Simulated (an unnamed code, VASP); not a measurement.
## Pt in VASP and in the unnamed code

```
CELL_PARAMETERS angstrom
2.87122 0.00000 0.00000
-1.43561 2.48655 0.00000
0.00000 0.00000 9.63814
ATOMIC_POSITIONS crystal
Pt 0.00000 0.00000 0.00000
Pt 0.00000 0.00000 0.50000
Pt 0.33333 0.66667 0.25000
Pt 0.66667 0.33333 0.75000
```

Alike in both runs: task single point; functional r2SCAN; k mesh 15 × 15 × 4; occupations fermi-dirac, width 0.1 eV; no spin polarisation.

```csv
,VASP,unnamed code
version,VASP 6.6.1,unnamed code
potentials or method,"VASP PAW PBE potentials, release 64 (Pt)","plane waves (500 eV) with PAW, scalar-relativistic"
plane-wave cutoff (eV),550,500
valence electrons in the cell,40,72
```

```tsv
	VASP	unnamed code	unnamed code less VASP
pressure (GPa)	-21.9	-22.1	-0.29
traceless stress, the component that is largest in VASP (GPa)	0.94	1.03	+0.084
```

VASP's potentials were made for PBE, not for r2SCAN. VASP's potentials hold 40 valence electrons a cell and the unnamed code's 72, so a difference there can come from the potentials and not from the codes.

Spin-orbit coupling is off throughout.

Run times:

- unnamed code: 33 s of wall time on 1 thread of an Intel Xeon Platinum 8259CL (Skylake/Cascade Lake), started by `dft run input.yaml --threads 1 --pin off --max-ram 3584MiB --backend cpu --events-out ev --progress --plain --runs-dir out`.

Each time is that of a single run on a host shared with other jobs, which can slow it. A time includes anything else that the run computed. The unnamed code was a development build.
